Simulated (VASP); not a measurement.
# AlAs in VASP: a series of runs

AlAs is run at these levels: LDA; tasks: single point.

All numbers are computed with VASP 6.6.1; they aren't measurements. Logs are shortened: lines on timing, memory, paths and dates and some standing lists are left out, and cuts for length are marked.

## Step 1: The cell of the first run

It takes space group F-43m (No. 216, cubic). The conventional cell has a = 5.676 Å, b = 5.676 Å, c = 5.676 Å, α = 90.00°, β = 90.00°, γ = 90.00°. Within 3.2 Å of Al (site symmetry -43m) lie 4 As at 2.46 Å. Within 3.2 Å of As (site symmetry -43m) lie 4 Al at 2.46 Å.

## Step 2: Single point, LDA (the cell strained)

INCAR

```
PREC = Accurate ; ENCUT = 500
EDIFF = 1E-6 ; ISMEAR = 0
SIGMA = 0.05 ; LREAL = False
LASPH = True ; NELM = 120
ALGO = Normal ; ISIF = 2
LWAVE = False ; LCHARG = False
GGA = CA ; NBANDS = 11
GGA_COMPAT = False
```

KPOINTS

```
Automatic mesh
0
Gamma
  8 8 8
```

POSCAR

```
AlAs
1.0
    0.0000000000      2.8377965349      2.8377965349
    2.8377965349      0.0000000000      2.8377965349
    2.8377965349      2.8377965349      0.0000000000
Al As
1 1
Direct
    0.0000000000      0.0000000000      0.0000000000
    0.7500000000      0.7500000000      0.7500000000
```

Potentials or basis: VASP PAW LDA potentials, release 64 (Al, As).

Started as:

```sh
$ cat potpaw_LDA.64/Al/POTCAR potpaw_LDA.64/As/POTCAR > POTCAR
$ mpirun -np 1 vasp_std > vasp.out
```

OUTCAR:

```text
PREC = Accurate
   ENCUT = 500
   EDIFF = 1E-6
   ISMEAR = 0
   LREAL = False
   LASPH = True
   NELM = 120
   ISIF = 2
   GGA = CA

 ion  position               nearest neighbor table
   1  0.000  0.000  0.000-   2 2.46   2 2.46   2 2.46   2 2.46
   2  0.750  0.750  0.750-   1 2.46   1 2.46   1 2.46   1 2.46

  LATTYP: Found a face centered cubic cell.
 ALAT       =     5.6755930698

  Lattice vectors:

 A1 = (   0.0000000000,   2.8377965349,   2.8377965349)
 A2 = (   2.8377965349,   0.0000000000,   2.8377965349)
 A3 = (   2.8377965349,   2.8377965349,   0.0000000000)

Analysis of symmetry for initial positions (statically):
=====================================================================
 Subroutine PRICEL returns:
 Original cell was already a primitive cell.

 Routine SETGRP: Setting up the symmetry group for a
 face centered cubic supercell.

 Subroutine GETGRP returns: Found 24 space group operations
 (whereof 24 operations were pure point group operations)
 out of a pool of 48 trial point group operations.

The static configuration has the point symmetry T_d .

Analysis of symmetry for dynamics (positions and initial velocities):
=====================================================================
 Subroutine PRICEL returns:
 Original cell was already a primitive cell.

 Routine SETGRP: Setting up the symmetry group for a
 face centered cubic supercell.

 Subroutine GETGRP returns: Found 24 space group operations
 (whereof 24 operations were pure point group operations)
 out of a pool of 48 trial point group operations.

The dynamic configuration has the point symmetry T_d .

 Subroutine INISYM returns: Found 24 space group operations
 (whereof 24 operations are pure point group operations),
 and found     1 'primitive' translations

----------------------------------------------------------------------------------------

                                     Primitive cell

  volume of cell :      45.7061

  direct lattice vectors                    reciprocal lattice vectors
     0.000000000  2.837796535  2.837796535    -0.176193041  0.176193041  0.176193041
     2.837796535  0.000000000  2.837796535     0.176193041 -0.176193041  0.176193041
     2.837796535  2.837796535  0.000000000     0.176193041  0.176193041 -0.176193041

  length of vectors
     4.013250347  4.013250347  4.013250347     0.305175298  0.305175298  0.305175298

[... 87 lines left out ...]
   ISYM   =      2    0-nonsym 1-usesym 2-fastsym
   POTIM  = 0.5000    time-step for ionic-motion
   TEBEG  =    0.0;   TEEND  =   0.0 temperature during run
   PSTRESS=    0.0 pullay stress
   NELECT =       8.0000    total number of electrons
   NUPDOWN=      -1.0000    fix difference up-down
   EMIN   =  10.00;   EMAX   =-10.00  energy-range for DOS
   EFERMI =   0.00;   METHOD = LEGACY
   ISMEAR =     0;   SIGMA  =   0.05  broadening in eV -4-tet -1-fermi 0-gaus
   EFERMI_NEDOS =   21; number of points for ismear=-14 and -15
   IALGO  =     38    algorithm
   IMIX   =      4    mixing-type and parameters
     AMIX     =   0.40;   BMIX     =  1.00
     AMIX_MAG =   1.60;   BMIX_MAG =  1.00
  volume/ion in A,a.u.               =      22.85       154.22
  Fermi-wavevector in a.u.,A,eV,Ry     =   0.915757  1.730530 11.409993  0.838611
  Thomas-Fermi vector in A             =   2.040535
   LORBIT       =      0    0 simple, 1 ext, 2 COOP (PROOUT), +10 PAW based schemes
   GGA     = CA    functional components
   LHFCALC =     F    Hartree Fock is set to
   AEXX    =    0.0000 exact exchange contribution
   IVDW    =     0    specifies the selected vdW correction
   LEPSILON=     F    determine dielectric tensor
   LRPA    =     F    only Hartree local field effects (RPA)
 non-spin polarized calculation
 Gauss-broadening in eV      SIGMA  =   0.05
  energy-cutoff  :      500.00
  volume of cell :       45.71
 maximum number of plane-waves:      1211
 NGX is ok and might be reduce to    30
   NGX = 15   NGY = 15   NGZ = 15

 number of electron       8.0000000 magnetization

 Free energy of the ion-electron system (eV)
  ---------------------------------------------------
  ext. energy  EPLUGINS =         0.00000000
  ---------------------------------------------------
  free energy    TOTEN  =       -10.51000000 eV

  energy without entropy =      -10.51000000  energy(sigma->0) =      -10.51000000

 E-fermi :   3.9267     XC(G=0):  -9.2492

 val. band max:        3.7150231482   @ k =   0.0000   0.0000   0.0000
 cond. band min:       5.0663616784   @ k =   0.5000   0.5000   0.0000
 fundamental gap:      1.3513385302
 Fermi energy:         3.9267407468

 k-point     1 :       0.0000    0.0000    0.0000
  band No.  band energies     occupation
      1      -8.1359      2.00000
      2       3.7150      2.00000
      3       3.7150      2.00000
      4       3.7150      2.00000
      5       5.5366      0.00000
      6       7.9474      0.00000
      7       7.9474      0.00000
      8       7.9474      0.00000
      9      12.2984      0.00000
     10      12.7331      0.00000
     11      12.7331      0.00000
[... 309 lines left out ...]
 k-point    24 :      -0.3750    0.2500    0.1250
  band No.  band energies     occupation
      1      -6.4817      2.00000
      2      -1.5380      2.00000
      3       1.0222      2.00000
      4       2.1800      2.00000
      5       7.2822      0.00000
      6       7.8663      0.00000
      7      10.2992      0.00000
      8      11.2409      0.00000
      9      11.9488      0.00000
     10      14.6027      0.00000
     11      15.8277      0.00000

 [... further k-points ...]

------------------------ aborting loop because EDIFF is reached ----------------------------------------

  FORCE on cell =-STRESS in cart. coord.  units (eV):
  Direction    XX          YY          ZZ          XY          YZ          ZX
  --------------------------------------------------------------------------------------
  -------------------------------------------------------------------------------------
  Total       -0.4154638     -0.4154638     -0.4154638     -0.0000000     -0.0000000      0.0000000
  in kB      -14.5636421    -14.5636421    -14.5636421     -0.0000000     -0.0000000      0.0000000
  external PRESSURE =     -14.5636421 kB  Pullay stress =       0.0000000 kB

 VOLUME and BASIS-vectors are now :
 -----------------------------------------------------------------------------
  energy-cutoff  :      500.00
  volume of cell :       45.71
      direct lattice vectors                 reciprocal lattice vectors
     0.000000000  2.837796535  2.837796535    -0.176193041  0.176193041  0.176193041
     2.837796535  0.000000000  2.837796535     0.176193041 -0.176193041  0.176193041
     2.837796535  2.837796535  0.000000000     0.176193041  0.176193041 -0.176193041

 POSITION                                       TOTAL-FORCE (eV/Angst)
 -----------------------------------------------------------------------------------
      0.00000      0.00000      0.00000        -0.000000      0.000000      0.000000
      4.25669      4.25669      4.25669         0.000000     -0.000000     -0.000000
 -----------------------------------------------------------------------------------
    total drift:                                0.000000      0.000000      0.000000

  FREE ENERGIE OF THE ION-ELECTRON SYSTEM (eV)
  ---------------------------------------------------
  free  energy   TOTEN  =       -10.5100000021 eV

  energy  without entropy=      -10.5100000021  energy(sigma->0) =      -10.51000000
```

OSZICAR:

```text
N       E                     dE             d eps       ncg     rms          rms(c)
DAV:   1     0.112471549865E+02    0.11247E+02   -0.28825E+03   646   0.524E+02
DAV:   2    -0.989145757175E+01   -0.21139E+02   -0.19994E+02   802   0.835E+01
DAV:   3    -0.108170342262E+02   -0.92558E+00   -0.92459E+00   811   0.178E+01
DAV:   4    -0.108232602319E+02   -0.62260E-02   -0.62257E-02   753   0.177E+00
DAV:   5    -0.108233423149E+02   -0.82083E-04   -0.82083E-04   754   0.194E-01    0.334E+00
DAV:   6    -0.105689555099E+02    0.25439E+00   -0.41430E-01   707   0.229E+00    0.188E+00
DAV:   7    -0.105136693269E+02    0.55286E-01   -0.18326E-01   739   0.162E+00    0.657E-01
DAV:   8    -0.105100370556E+02    0.36323E-02   -0.13323E-02   725   0.527E-01    0.934E-02
DAV:   9    -0.105099865931E+02    0.50462E-04   -0.81795E-04   725   0.141E-01    0.407E-02
DAV:  10    -0.105099979842E+02   -0.11391E-04   -0.30724E-05   722   0.295E-02    0.134E-02
DAV:  11    -0.105100004921E+02   -0.25079E-05   -0.64275E-06   730   0.118E-02    0.688E-03
DAV:  12    -0.105100000021E+02    0.48995E-06   -0.17517E-06   428   0.518E-03
   1 F= -.10510000E+02 E0= -.10510000E+02  d E =-.270053E-11
```

Wall time 10 s (1 thread of Intel Xeon Platinum 8259CL at 2.50GHz (Skylake/Cascade Lake), shared host); peak memory 0.15 GiB.

What came out:

```
Free energy            : -10.5100 eV
Pressure               : -1.5 GPa
Band gap on the k mesh : 1.35 eV (least direct gap 1.82 eV)
```

Caveat: the cell differs from its parent crystal (the cell strained). A k mesh can miss the band edges.

## Step 3: Single point, LDA (the cell strained)

INCAR

```
ALGO     = Normal         # electronic algorithm
EDIFF    = 1E-6           # SCF threshold, eV
ENCUT    = 500            # plane-wave cutoff, eV
GGA      = CA             # functional
GGA_COMPAT= False        
ISIF     = 2              # what is computed and relaxed
ISMEAR   = 0              # smearing method
LASPH    = True           # aspherical terms in the spheres
LCHARG   = False          # write CHGCAR
LREAL    = False          # projectors in reciprocal space
LWAVE    = False          # write WAVECAR
NBANDS   = 11             # bands
NELM     = 120            # most SCF steps
PREC     = Accurate       # precision mode
SIGMA    = 0.05           # smearing width, eV
```

KPOINTS

```
k-points
0
Gamma
  8 8 8
```

POSCAR

```
AlAs
1.0
    0.0000000000      2.8847976280      2.8847976280
    2.8847976280      0.0000000000      2.8847976280
    2.8847976280      2.8847976280      0.0000000000
Al As
1 1
Direct
    0.0000000000      0.0000000000      0.0000000000
    0.7500000000      0.7500000000      0.7500000000
```

Potentials or basis: VASP PAW LDA potentials, release 64 (Al, As).

Started as:

```sh
$ cat potpaw_LDA.64/Al/POTCAR potpaw_LDA.64/As/POTCAR > POTCAR
$ mpirun -np 1 vasp_std > vasp.out
```

Wall time 11 s (1 thread of Intel Xeon Platinum 8259CL at 2.50GHz (Skylake/Cascade Lake), shared host); peak memory 0.15 GiB.

The run converged. Its results:

* Free energy: -10.4660 eV
* Pressure: -4.5 GPa
* Band gap on the k mesh: 1.43 eV (least direct gap 1.44 eV)

Levels at points of the mesh, in eV from the valence-band top:
```
           k point  band 1  band 2  band 3  band 4  band 5  band 6  band 7  band 8  band 9
(0.00, 0.00, 0.00)  -11.59    0.00    0.00    0.00    1.44    4.15    4.15    4.15    8.32
(0.50, 0.00, 0.00)  -10.30   -5.35   -0.78   -0.78    1.81    4.59    4.59    7.47   10.52
(0.50, 0.50, 0.00)   -9.81   -5.26   -2.05   -2.05    1.43    2.19    9.76    9.76   10.96
```

Caveat: the cell differs from its parent crystal (the cell strained); the cell stands under tension. A k mesh can miss the band edges.

## Step 4: Single point, LDA (the cell strained)

INCAR

```
PREC = Accurate
ENCUT = 500
EDIFF = 1E-6
ISMEAR = 0
SIGMA = 0.05
LREAL = F
LASPH = T
NELM = 120
ALGO = Normal
ISIF = 2
LWAVE = F
LCHARG = F
GGA = CA
NBANDS = 11
GGA_COMPAT = F
```

KPOINTS

```
Automatic mesh
0
Gamma
  8 8 8
```

POSCAR

```
AlAs
1.0
    0.0000000000      2.8614378033      2.8614378033
    2.8614378033      0.0000000000      2.8614378033
    2.8614378033      2.8614378033      0.0000000000
Al As
1 1
Direct
    0.0000000000      0.0000000000      0.0000000000
    0.7500000000      0.7500000000      0.7500000000
```

Started as:

```sh
$ cat potpaw_LDA.64/Al/POTCAR potpaw_LDA.64/As/POTCAR > POTCAR
$ mpirun -np 1 vasp_std > vasp.out
```

Wall time 10 s (1 thread of Intel Xeon Platinum 8259CL at 2.50GHz (Skylake/Cascade Lake), shared host); peak memory 0.15 GiB.

The run converged. Its results:

```
Free energy            : -10.4936 eV
Pressure               : -3.1 GPa
Band gap on the k mesh : 1.39 eV (least direct gap 1.63 eV)
```

Levels at points of the mesh, in eV from the valence-band top:
| k point | band 2 | band 3 | band 4 | band 5 | band 6 | band 7 |
| --- | --- | --- | --- | --- | --- | --- |
| (0.00, 0.00, 0.00) | 0.00 | 0.00 | 0.00 | 1.63 | 4.19 | 4.19 |
| (0.50, 0.00, 0.00) | -5.45 | -0.80 | -0.80 | 1.90 | 4.61 | 4.61 |
| (0.50, 0.50, 0.00) | -5.34 | -2.11 | -2.11 | 1.39 | 2.19 | 9.95 |

Caveat: the cell differs from its parent crystal (the cell strained); the cell stands under tension.

## Step 5: Single point, LDA (atoms displaced along a vibrational mode, the cell strained)

INCAR

```
SYSTEM = AlAs
PREC     = Accurate       ! precision mode
ENCUT    = 500            ! plane-wave cutoff, eV
EDIFF    = 1E-6           ! SCF threshold, eV
ISMEAR   = 0              ! smearing method
SIGMA    = 0.05           ! smearing width, eV
LREAL    = .FALSE.        ! projectors in reciprocal space
LASPH    = .TRUE.         ! aspherical terms in the spheres
NELM     = 120            ! most SCF steps
ALGO     = Normal         ! electronic algorithm
ISIF     = 2              ! what is computed and relaxed
LWAVE    = .FALSE.        ! write WAVECAR
LCHARG   = .FALSE.        ! write CHGCAR
NBANDS   = 11             ! bands
GGA_COMPAT= .FALSE.
```

KPOINTS

```
regular mesh
0
G
  8 8 8
  0 0 0
```

POSCAR

```
AlAs
1.0
    0.0000000000      2.7674356171      2.7674356171
    2.7674356171      0.0000000000      2.7674356171
    2.7674356171      2.7674356171      0.0000000000
Al As
1 1
Direct
    0.0147454018     -0.0147454018     -0.0147454018
    0.7446897337      0.7553102663      0.7553102663
```

Started as:

```sh
$ cat potpaw_LDA.64/Al/POTCAR potpaw_LDA.64/As/POTCAR > POTCAR
$ mpirun -np 1 vasp_std > vasp.out
```

Wall time 30 s (1 thread of Intel Xeon Platinum 8259CL at 2.50GHz (Skylake/Cascade Lake), shared host); peak memory 0.17 GiB.

The run converged. Its results:

* Free energy: -10.4149 eV
* Pressure: 5.1 GPa
* Largest force: 1.174 eV/Å
* Band gap on the k mesh: 0.88 eV (least direct gap 2.13 eV)

Forces in eV/Å, atoms in the order of the input:
```
Al   1.174  0.000  0.000
As  -1.174  0.000  0.000
```

Stress tensor (GPa, compression positive):
```
4.62 0.00 0.00
0.00 5.35 4.37
0.00 4.37 5.35
```

Levels at points of the mesh, in eV from the valence-band top:
| k point | band 1 | band 2 | band 3 | band 4 | band 5 | band 6 | band 7 | band 8 |
| --- | --- | --- | --- | --- | --- | --- | --- | --- |
| (0.00, 0.00, 0.00) | -12.59 | -0.62 | -0.28 | 0.00 | 2.13 | 3.95 | 4.05 | 4.23 |
| (0.50, 0.00, 0.00) | -10.97 | -6.36 | -1.30 | -0.92 | 2.04 | 4.21 | 4.72 | 7.45 |
| (0.00, 0.50, 0.00) | -11.06 | -6.04 | -1.43 | -1.00 | 1.92 | 4.07 | 4.56 | 7.36 |
| (0.50, 0.50, 0.00) | -10.40 | -6.00 | -2.61 | -2.60 | 0.91 | 1.89 | 10.44 | 10.46 |
| (0.00, 0.50, 0.50) | -10.41 | -5.96 | -2.79 | -2.48 | 0.88 | 1.95 | 10.39 | 10.45 |

Caveat: the cell differs from its parent crystal (atoms displaced along a vibrational mode, the cell strained); the cell stands under pressure; forces of over 1 eV/Å act on the atoms, so gaps and moduli don't describe the material at rest. A k mesh can miss the band edges.

## Step 6: Summary

```tsv
cell	gap on the mesh (eV)	pressure (GPa)
a = 4.013 Å, angles 60.0°, 2 atoms, atomic positions A	1.35	-1.5
a = 4.080 Å, angles 60.0°, 2 atoms, atomic positions A	1.43	-4.5
a = 4.047 Å, angles 60.0°, 2 atoms, atomic positions A	1.39	-3.1
a = 3.914 Å, angles 60.0°, 2 atoms, atomic positions B	0.88	5.1
```

Alike in all rows: task single point; level LDA; potentials or basis VASP PAW LDA potentials, release 64 (Al, As); no spin polarisation; k mesh 8 × 8 × 8; cutoff (eV) 500; smearing gaussian 0.05 eV.

Caveats: the cell stands under tension (at least some runs); the cell stands under pressure (at least some runs); forces of over 1 eV/Å act on the atoms, so gaps and moduli don't describe the material at rest (at least some runs).

Total energies depend on the potentials used, so only differences within one code and one set of settings carry meaning.
